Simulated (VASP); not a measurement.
# SiMo3 in VASP: a series of runs

Runs on SiMo3. Level: PBE. Tasks: single point.

Program: VASP 6.6.1. These are calculated values, not measurements. Logs are shortened: lines on timing, memory, paths and dates and some standing lists are left out, and cuts for length are marked.

## 1. The cell of the first run

The cell holds a disordered packing, 12 atoms: a = 5.281 Å, b = 5.235 Å, c = 6.676 Å, α = 84.64°, β = 82.16°, γ = 94.31°.

## 2. Single point, PBE

Input file INCAR:

```
SYSTEM = SiMo3
  PREC = Accurate
  ENCUT = 400
  EDIFF = 1E-6
  ISMEAR = -4
  SIGMA = 0.1
  LREAL = .False.
  LASPH = .True.
  NELM = 120
  ALGO = Normal
  ISIF = 2
  LWAVE = .False.
  LCHARG = .False.
  GGA = PE
  NBANDS = 81
  GGA_COMPAT = .False.
  KPAR = 4
```

Input file KPOINTS:

```
regular mesh
0
Gamma
  9 10 8
  0 0 0
```

Input file POSCAR:

```
SiMo3
1.0
    5.2614700000     -0.2026610000      0.4108220000
   -0.2159660000      5.2231860000      0.2845930000
    0.4046150000      0.2785900000      6.6581920000
Si Mo
3 9
Direct
    0.9567659757      0.8863025609      0.6330077243
    0.7741326641      0.3150962696      0.8363674277
    0.3654547301      0.6006922946      0.7346903517
    0.5351994667      0.1174229118      0.5693739987
    0.0334649722      0.5896089573      0.0581068094
    0.1073665266      0.3685303892      0.4967018651
    0.1956888305      0.0840036659      0.8999968998
    0.6974194382      0.6118206121      0.4112570791
    0.8654442452      0.1007159799      0.2346882459
    0.2856274765      0.8526914029      0.3209057081
    0.4452621954      0.3487381839      0.1484594158
    0.6235157572      0.8328987848      0.9726703495
```

Potentials or basis: VASP PAW PBE potentials, release 64 (Si, Mo_sv).

Run with:

```sh
$ cat potpaw_PBE.64/Si/POTCAR potpaw_PBE.64/Mo_sv/POTCAR > POTCAR
$ mpirun -np 4 vasp_std > vasp.out
```

OUTCAR:

```text
SYSTEM = SiMo3
   PREC = Accurate
   ENCUT = 400
   EDIFF = 1E-6
   ISMEAR = -4
   LREAL = .False.
   LASPH = .True.
   NELM = 120
   ISIF = 2
   GGA = PE

 ion  position               nearest neighbor table
   1  0.957  0.886  0.633-  10 2.55   7 2.57   8 2.61   6 2.63  12 2.65   4 2.68   3 2.84   2 2.89
                             9 2.90   6 3.07   4 3.16   5 3.20
   2  0.774  0.315  0.836-  11 2.55   4 2.57   5 2.61  12 2.63   6 2.65   7 2.68   3 2.84   1 2.89
                             9 2.90  12 3.07   7 3.16   8 3.20
   3  0.365  0.601  0.735-  12 2.56   6 2.56   8 2.58   5 2.58   2 2.84   1 2.84   7 2.85   4 2.85
                             4 3.00   7 3.00  11 3.04  10 3.04
   4  0.535  0.117  0.569-   2 2.57   7 2.63   9 2.65  10 2.68   1 2.68   8 2.73   6 2.77   3 2.85
                             3 3.00  12 3.06  11 3.07   8 3.08   1 3.16   6 3.16
   5  0.033  0.590  0.058-   3 2.58   2 2.61  12 2.69  11 2.70   7 2.73   9 2.75  10 2.75   8 2.77
                             7 3.08   6 3.13   9 3.16   1 3.20  11 3.22  12 3.23
   6  0.107  0.369  0.497-   3 2.56   1 2.63   2 2.65   8 2.69   9 2.73  10 2.73  11 2.75   4 2.77
                             7 3.06   1 3.07   5 3.13   4 3.16  10 3.20   8 3.23
   7  0.196  0.084  0.900-   1 2.57   4 2.63   9 2.65  11 2.68   2 2.68   5 2.73  12 2.77   3 2.85
                             3 3.00   6 3.06  10 3.07   5 3.08   2 3.16  12 3.16
   8  0.697  0.612  0.411-   3 2.58   1 2.61   6 2.69  10 2.70   4 2.73   9 2.75  11 2.75   5 2.77
                             4 3.08  12 3.13   9 3.16   2 3.20  10 3.22   6 3.23
   9  0.865  0.101  0.235-   4 2.65   7 2.65   6 2.73  12 2.73   8 2.75   5 2.75  10 2.75  11 2.75
                             2 2.90   1 2.90   8 3.16   5 3.16  10 3.19  11 3.19
  10  0.286  0.853  0.321-   1 2.55   4 2.68   8 2.70   6 2.73  12 2.75   5 2.75   9 2.75  11 2.76
                             3 3.04   7 3.07  11 3.10   9 3.19   6 3.20   8 3.22
  11  0.445  0.349  0.148-   2 2.55   7 2.68   5 2.70  12 2.73   6 2.75   8 2.75   9 2.75  10 2.76
                             3 3.04   4 3.07  10 3.10   9 3.19  12 3.20   5 3.22
  12  0.624  0.833  0.973-   3 2.56   2 2.63   1 2.65   5 2.69   9 2.73  11 2.73  10 2.75   7 2.77
                             4 3.06   2 3.07   8 3.13   7 3.16  11 3.20   5 3.23

  LATTYP: Found a triclinic cell.
 ALAT       =     7.1516700086
 B/A-ratio  =     0.7384812399
 C/A-ratio  =     1.8083783197
 COS(alpha) =     0.0095442500
 COS(beta)  =     0.6350076914
 COS(gamma) =     0.6834671499

  Lattice vectors:

 A1 = (  -5.0455040000,  -5.0205250000,  -0.6954150000)
 A2 = (  -5.2614700000,   0.2026610000,  -0.4108220000)
 A3 = (   0.0273170000, -10.7249620000,  -7.2273780000)

Analysis of symmetry for initial positions (statically):
=====================================================================
 Subroutine PRICEL returns:
 Original cell was already a primitive cell.

 Routine SETGRP: Setting up the symmetry group for a
 triclinic supercell.

 Subroutine GETGRP returns: Found  1 space group operations
 (whereof  1 operations were pure point group operations)
 out of a pool of  2 trial point group operations.

The static configuration has the point symmetry C_1 .

Analysis of symmetry for dynamics (positions and initial velocities):
=====================================================================
 Subroutine PRICEL returns:
 Original cell was already a primitive cell.

 Routine SETGRP: Setting up the symmetry group for a
 triclinic supercell.

 Subroutine GETGRP returns: Found  1 space group operations
 (whereof  1 operations were pure point group operations)
 out of a pool of  2 trial point group operations.

The dynamic configuration has the point symmetry C_1 .

 Subroutine INISYM returns: Found  1 space group operations
 (whereof  1 operations are pure point group operations),
 and found     1 'primitive' translations

----------------------------------------------------------------------------------------

                                     Primitive cell

  volume of cell :     181.3532

  direct lattice vectors                    reciprocal lattice vectors
     5.261470000 -0.202661000  0.410822000     0.191326632  0.008563918 -0.011985153
    -0.215966000  5.223186000  0.284593000     0.008071581  0.192252793 -0.008534688
     0.404615000  0.278590000  6.658192000    -0.012150191 -0.008745925  0.151295228

  length of vectors
     5.281374135  5.235389812  6.676289868     0.191892847  0.192611339  0.152034089

  position of ions in fractional coordinates (direct lattice)
     0.956765976  0.886302561  0.633007724
     0.774132664  0.315096270  0.836367428
     0.365454730  0.600692295  0.734690352
     0.535199467  0.117422912  0.569373999
     0.033464972  0.589608957  0.058106809
     0.107366527  0.368530389  0.496701865
     0.195688831  0.084003666  0.899996900
     0.697419438  0.611820612  0.411257079
     0.865444245  0.100715980  0.234688246
     0.285627476  0.852691403  0.320905708
     0.445262195  0.348738184  0.148459416
     0.623515757  0.832898785  0.972670349

  ion indices of the primitive-cell ions
   primitive index   ion index
                 1           1
                 2           2
                 3           3
                 4           4
                 5           5
                 6           6
                 7           7
                 8           8
                 9           9
                10          10
                11          11
                12          12

----------------------------------------------------------------------------------------

 KPOINTS: regular mesh

Automatic generation of k-mesh.
 Grid dimensions read from file:
 generate k-points for:    9   10    8

 Generating k-lattice:

  Cartesian coordinates                     Fractional coordinates (reciprocal lattice)
     0.021258515  0.000951546 -0.001331684     0.111111111 -0.000000000  0.000000000
     0.000807158  0.019225279 -0.000853469    -0.000000000  0.100000000  0.000000000
    -0.001518774 -0.001093241  0.018911904     0.000000000  0.000000000  0.125000000

  Length of vectors
     0.021321427  0.019261134  0.019004261

  Shift w.r.t. Gamma in fractional coordinates (k-lattice)
     0.000000000  0.000000000  0.000000000

[... 13 lines left out ...]
  0.444444  0.000000  0.000000      2.000000
 -0.000000  0.100000  0.000000      2.000000
[... 16 lines left out ...]
 -0.111111  0.200000  0.000000      2.000000
 -0.000000  0.300000  0.000000      2.000000
 [... further k-points ...]
   k-points           NKPTS =    362   k-points in BZ     NKDIM =    362   number of bands    NBANDS=     81
   number of dos      NEDOS =    301   number of ions     NIONS =     12
   total plane-waves  NPLWV =  62208
   dimension x,y,z NGX =    36 NGY =   36 NGZ =   48
   dimension x,y,z NGXF=    72 NGYF=   72 NGZF=   96
   ions per type =               3   9
   NGX,Y,Z   is equivalent  to a cutoff of  11.33, 11.43, 11.95 a.u.
   NGXF,Y,Z  is equivalent  to a cutoff of  22.66, 22.86, 23.90 a.u.
 SYSTEM =  SiMo3
   PREC   = accura    normal or accurate (medium, high low for compatibility)
   ISTART =      0    job   : 0-new  1-cont  2-samecut
   ICHARG =      2    charge: 1-file 2-atom 10-const
   ISPIN  =      1    spin polarized calculation?
   LNONCOLLINEAR =      F non collinear calculations
   LSORBIT =      F    spin-orbit coupling
   LASPH  =      T    aspherical Exc in radial PAW
   ENCUT  =  400.0 eV  29.40 Ry    5.42 a.u.   8.61  8.54 10.89*2*pi/ulx,y,z
   NELM   =    120;   NELMIN=  2; NELMDL= -5     # of ELM steps
   EDIFF  = 0.1E-05   stopping-criterion for ELM
   LREAL  =      F    real-space projection
   EDIFFG = 0.1E-04   stopping-criterion for IOM
   NSW    =      0    number of steps for IOM
   IBRION =     -1    ionic relax: 0-MD 1-quasi-New 2-CG
   NFREE  =      0    steps in history (QN), initial steepest desc. (CG)
   ISIF   =      2    stress and relaxation
   ISYM   =      2    0-nonsym 1-usesym 2-fastsym
   POTIM  = 0.5000    time-step for ionic-motion
   TEBEG  =    0.0;   TEEND  =   0.0 temperature during run
   PSTRESS=    0.0 pullay stress
   NELECT =     138.0000    total number of electrons
   NUPDOWN=      -1.0000    fix difference up-down
   EMIN   =  10.00;   EMAX   =-10.00  energy-range for DOS
   EFERMI =   0.00;   METHOD = LEGACY
   ISMEAR =    -4;   SIGMA  =   0.10  broadening in eV -4-tet -1-fermi 0-gaus
   EFERMI_NEDOS =   21; number of points for ismear=-14 and -15
   IALGO  =     38    algorithm
   IMIX   =      4    mixing-type and parameters
     AMIX     =   0.40;   BMIX     =  1.00
     AMIX_MAG =   1.60;   BMIX_MAG =  1.00
  volume/ion in A,a.u.               =      15.11       101.99
  Fermi-wavevector in a.u.,A,eV,Ry     =   1.494604  2.824392 30.393254  2.233841
  Thomas-Fermi vector in A             =   2.606856
   LORBIT       =      0    0 simple, 1 ext, 2 COOP (PROOUT), +10 PAW based schemes
   GGA     = PE    functional components
   LHFCALC =     F    Hartree Fock is set to
   AEXX    =    0.0000 exact exchange contribution
   IVDW    =     0    specifies the selected vdW correction
   LEPSILON=     F    determine dielectric tensor
   LRPA    =     F    only Hartree local field effects (RPA)
 non-spin polarized calculation
 Fermi weights with tetrahedron method witout Bloechl corrections
  energy-cutoff  :      400.00
  volume of cell :      181.35
 maximum number of plane-waves:      3326
   NGX = 17   NGY = 17   NGZ = 21

 number of electron     138.0000016 magnetization

 Free energy of the ion-electron system (eV)
  ---------------------------------------------------
  ext. energy  EPLUGINS =         0.00000000
  ---------------------------------------------------
  free energy    TOTEN  =      -115.28453036 eV

  energy without entropy =     -115.28453036  energy(sigma->0) =     -115.28453036

 E-fermi :  12.1020     XC(G=0): -12.9361

 val. band max:       12.1604822057   @ k =   0.3333  -0.2000   0.3750
 cond. band min:      12.0414171488   @ k =  -0.1111   0.2000   0.0000
 fundamental gap:     -0.1190650569
 Fermi energy:        12.1019550230

 k-point     1 :       0.0000    0.0000    0.0000
  band No.  band energies     occupation
      1     -49.0786      2.00000
      2     -48.8869      2.00000
      3     -48.8089      2.00000
      4     -48.7687      2.00000
      5     -48.7658      2.00000
      6     -48.7134      2.00000
[... 73 lines left out ...]
     80      13.8056      0.00000
     81      14.0343      0.00000

 k-point     2 :       0.1111    0.0000    0.0000
  band No.  band energies     occupation
      1     -49.0762      2.00000
      2     -48.8873      2.00000
      3     -48.8085      2.00000
      4     -48.7746      2.00000
      5     -48.7656      2.00000
      6     -48.7130      2.00000
[... 73 lines left out ...]
     80      13.9024      0.00000
     81      14.0153      0.00000
[... 1762 lines left out ...]
     80      13.8887      0.00000
     81      14.1300      0.00000

 k-point    24 :      -0.0000    0.3000    0.0000
  band No.  band energies     occupation
      1     -49.0645      2.00000
      2     -48.8907      2.00000
      3     -48.8077      2.00000
      4     -48.8009      2.00000
      5     -48.7517      2.00000
      6     -48.7108      2.00000
[... 73 lines left out ...]
     80      13.9850      0.00000
     81      14.1615      0.00000

 [... further k-points ...]
[... 5 lines left out ...]
  --------------------------------------------------------------------------------------
  -------------------------------------------------------------------------------------
  Total       -0.3033287     -0.4461812     -0.1004808      0.0192592      0.0696758     -0.0103466
  in kB       -2.6797784     -3.9418197     -0.8877050      0.1701467      0.6155559     -0.0914080
  external PRESSURE =      -2.5031010 kB  Pullay stress =       0.0000000 kB

 VOLUME and BASIS-vectors are now :
 -----------------------------------------------------------------------------
  energy-cutoff  :      400.00
  volume of cell :      181.35
      direct lattice vectors                 reciprocal lattice vectors
     5.261470000 -0.202661000  0.410822000     0.191326632  0.008563918 -0.011985153
    -0.215966000  5.223186000  0.284593000     0.008071581  0.192252793 -0.008534688
     0.404615000  0.278590000  6.658192000    -0.012150191 -0.008745925  0.151295228

 POSITION                                       TOTAL-FORCE (eV/Angst)
 -----------------------------------------------------------------------------------
      5.09871      4.61177      4.85998        -0.005925      0.017083      0.001805
      4.34343      1.72192      5.97640         0.006035     -0.016689     -0.001504
      2.09037      3.26814      5.21280        -0.000240      0.000015      0.000245
      3.02095      0.66348      4.04429         0.021271      0.020070      0.096278
      0.07225      3.08904      0.56843         0.044183     -0.057437      0.050815
      0.68629      2.04152      3.45613         0.076730      0.018187      0.066329
      1.37562      0.64984      6.09665        -0.021542     -0.020143     -0.096318
      3.70372      3.16889      3.19886        -0.043807      0.057247     -0.051083
      4.62672      0.41605      1.94681         0.000216      0.000008     -0.000132
      1.44851      4.48528      2.49666        -0.054527     -0.030660     -0.014435
      2.32749      1.77265      1.27064         0.054415      0.030705      0.014414
      3.49429      4.49500      6.96942        -0.076809     -0.018387     -0.066413
 -----------------------------------------------------------------------------------
    total drift:                                0.000215      0.000380     -0.000196

  FREE ENERGIE OF THE ION-ELECTRON SYSTEM (eV)
  ---------------------------------------------------
  free  energy   TOTEN  =      -115.2845303601 eV

  energy  without entropy=     -115.2845303601  energy(sigma->0) =     -115.28453036
```

Wall time 9.8 min (4 MPI ranks of Intel Xeon 6975P-C (Granite Rapids), shared host); peak memory 2 GiB.

What came out:

```yaml
Free_energy: -115.2845 eV
Pressure: -0.3 GPa
Largest_force: 0.103 eV/Å
Band_gap_on_the_k_mesh: zero (bands 69 and 70 overlap by 0.68 eV)
```

Forces in eV/Å, atoms in the order of the input:
```
Si  -0.006  0.017  0.002
Si   0.006 -0.017 -0.002
Si   0.000  0.000  0.000
Mo   0.021  0.020  0.096
Mo   0.044 -0.057  0.051
Mo   0.077  0.018  0.066
Mo  -0.022 -0.020 -0.096
Mo  -0.044  0.057 -0.051
Mo   0.000  0.000  0.000
Mo  -0.055 -0.031 -0.014
Mo   0.054  0.031  0.014
Mo  -0.077 -0.018 -0.066
```

Caveat: tetrahedron occupations give inexact forces and stress in metals.

## 3. Single point, PBE

Input file INCAR:

```
SYSTEM = SiMo3
  ALGO = Normal
  EDIFF = 1E-7
  ENCUT = 520
  GGA = PE
  ISIF = 2
  ISMEAR = 0
  ISYM = 0
  LASPH = .TRUE.
  LCHARG = .FALSE.
  LREAL = .FALSE.
  LWAVE = .FALSE.
  NBANDS = 81
  NELM = 80
  PREC = Accurate
  SIGMA = 0.1
```

Input file KPOINTS:

```
Automatic mesh
0
Gamma
  2 2 2
  0.5 0.5 0.5
```

Input file POSCAR:

```
SiMo3
1.0
    5.2337214842     -0.2043929790      0.4047049762
   -0.2214759398      5.2221167641      0.3429627452
    0.3949960828      0.3504271703      6.6891736871
Si Mo
3 9
Direct
    0.9589490577      0.8822959124      0.6352641656
    0.7719679023      0.3190501315      0.8341266502
    0.3654495868      0.6006708249      0.7346871868
    0.5363051382      0.1112325716      0.5715878890
    0.0311482770      0.5902972189      0.0581666117
    0.1105010577      0.3589578244      0.4957122717
    0.1946048727      0.0901721628      0.8977862024
    0.6997242718      0.6111641773      0.4111972832
    0.8654414653      0.1007389409      0.2346730496
    0.2832285976      0.8480458851      0.3219596874
    0.4476683668      0.3534003198      0.1474081451
    0.6203536844      0.8424960433     -0.0263432676
```

Potentials or basis: VASP PAW PBE potentials, release 64 (Si, Mo_sv).

Run with:

```sh
$ cat potpaw_PBE.64/Si/POTCAR potpaw_PBE.64/Mo_sv/POTCAR > POTCAR
$ mpirun -np 1 vasp_std > vasp.out
```

It took 62 s on 1 thread of AMD EPYC 9R45 (Zen 5), shared host; peak memory 0.22 GiB.

It converged, with:

| Quantity | Value |
| --- | --- |
| Free energy | -115.6200 eV |
| Pressure | 0.4 GPa |
| Largest force | 0.021 eV/Å |
| Band gap on the k mesh | 0.20 eV |

Forces on the atoms (eV/Å):
```
Si   0.005 -0.006 -0.004
Si  -0.005  0.008  0.003
Si   0.000  0.000  0.000
Mo  -0.002 -0.019  0.004
Mo   0.002 -0.012 -0.012
Mo   0.003 -0.005  0.009
Mo   0.000  0.021 -0.005
Mo  -0.002  0.011  0.011
Mo   0.001 -0.001  0.001
Mo  -0.009  0.005  0.003
Mo   0.008 -0.005 -0.003
Mo  -0.002  0.003 -0.008
```

Levels at points of the mesh, in eV from the valence-band top:
```tsv
k point	band 66	band 67	band 68	band 69	band 70	band 71	band 72	band 73
(0.25, 0.25, 0.25)	-1.01	-0.64	-0.44	0.00	0.20	0.32	0.85	0.91
```

Caveat: the k points lie up to 0.61 Å⁻¹ apart.

## 4. Single point, PBE

Input file INCAR:

```
PREC = Accurate
ENCUT = 520
EDIFF = 1E-6
ISMEAR = 0
SIGMA = 0.1
LREAL = F
LASPH = T
NELM = 80
ALGO = Normal
ISIF = 2
LWAVE = F
LCHARG = F
GGA = PE
ISYM = 0
NBANDS = 81
```

Input file KPOINTS:

```
regular mesh
0
Gamma
  4 4 3
```

Input file POSCAR:

```
SiMo3
1.0
    5.2614702744     -0.2026606636      0.4108224964
   -0.2159655451      5.2231858198      0.2845927731
    0.4046153332      0.2785904761      6.6581917989
Si Mo
3 9
Direct
    0.9567659757      0.8863025609      0.6330077243
    0.7741326641      0.3150962696      0.8363674277
    0.3654547301      0.6006922946      0.7346903517
    0.5351994667      0.1174229118      0.5693739987
    0.0334649722      0.5896089573      0.0581068094
    0.1073665266      0.3685303892      0.4967018651
    0.1956888305      0.0840036659      0.8999968998
    0.6974194382      0.6118206121      0.4112570791
    0.8654442452      0.1007159799      0.2346882459
    0.2856274765      0.8526914029      0.3209057081
    0.4452621954      0.3487381839      0.1484594158
    0.6235157572      0.8328987848      0.9726703495
```

Run with:

```sh
$ cat potpaw_PBE.64/Si/POTCAR potpaw_PBE.64/Mo_sv/POTCAR > POTCAR
$ mpirun -np 1 vasp_std > vasp.out
```

Run time: 5.2 min. Hardware: 1 thread of AMD EPYC 9R45 (Zen 5), shared host; peak memory 0.38 GiB.

The run converged. Its results:

```
Free energy            : -115.3533 eV
Pressure               : 0.4 GPa
Largest force          : 0.050 eV/Å
Band gap on the k mesh : zero (bands 69 and 70 overlap by 0.70 eV)
```

Forces on the atoms (eV/Å):
```
Si  -0.005  0.034 -0.004
Si   0.005 -0.033  0.005
Si   0.000  0.000  0.000
Mo  -0.014  0.025  0.041
Mo   0.023 -0.037  0.022
Mo   0.012  0.003  0.040
Mo   0.014 -0.025 -0.041
Mo  -0.023  0.037 -0.022
Mo   0.000  0.000  0.000
Mo  -0.014 -0.012 -0.023
Mo   0.014  0.012  0.023
Mo  -0.012 -0.003 -0.040
```

Stress tensor (GPa, compression positive):
```
 0.41  0.13  0.03
 0.13  0.46 -0.16
 0.03 -0.16  0.40
```

Levels at points of the mesh, in eV from the Fermi level:
| k point | band 65 | band 66 | band 67 | band 68 | band 69 | band 70 | band 71 | band 72 | band 73 | band 74 |
| --- | --- | --- | --- | --- | --- | --- | --- | --- | --- | --- |
| (0.00, 0.00, 0.00) | -1.40 | -1.07 | -0.69 | -0.55 | -0.43 | -0.42 | 0.15 | 0.57 | 0.57 | 0.91 |
| (0.50, 0.00, 0.00) | -0.81 | -0.74 | -0.49 | -0.30 | 0.28 | 0.33 | 0.37 | 0.78 | 0.78 | 0.91 |
| (0.00, 0.50, 0.00) | -0.94 | -0.70 | -0.62 | -0.37 | -0.19 | 0.04 | 0.50 | 0.60 | 0.69 | 0.91 |
| (0.50, 0.50, 0.00) | -0.72 | -0.60 | -0.45 | -0.03 | 0.00 | 0.27 | 0.53 | 0.90 | 1.18 | 1.20 |

## 5. Overview

```csv
cell,k mesh,cutoff (eV),smearing,gap on the mesh (eV),pressure (GPa),largest force (eV/Å)
"a = 5.281, b = 5.235, c = 6.676 Å, angles 84.6, 82.2, 94.3°, 12 atoms, atomic positions A",9 × 10 × 8,400,tetrahedron,none,-0.3,0.10
"a = 5.253, b = 5.238, c = 6.710 Å, angles 83.4, 82.3, 94.4°, 12 atoms, atomic positions B","2 × 2 × 2, shifted",520,gaussian 0.1 eV,0.20,0.4,0.02
"a = 5.281, b = 5.235, c = 6.676 Å, angles 84.6, 82.2, 94.3°, 12 atoms, atomic positions A",4 × 4 × 3,520,gaussian 0.1 eV,none,0.4,0.05
```

Alike in all rows: task single point; level PBE; potentials or basis VASP PAW PBE potentials, release 64 (Si, Mo_sv); no spin polarisation.

Caveats: some runs use coarse meshes; tetrahedron occupations give inexact forces and stress in metals (at least some runs).

Absolute energies hang on the potentials; compare differences alone.

The gap in the log of VASP goes by the Fermi energy; the results here count the filled bands.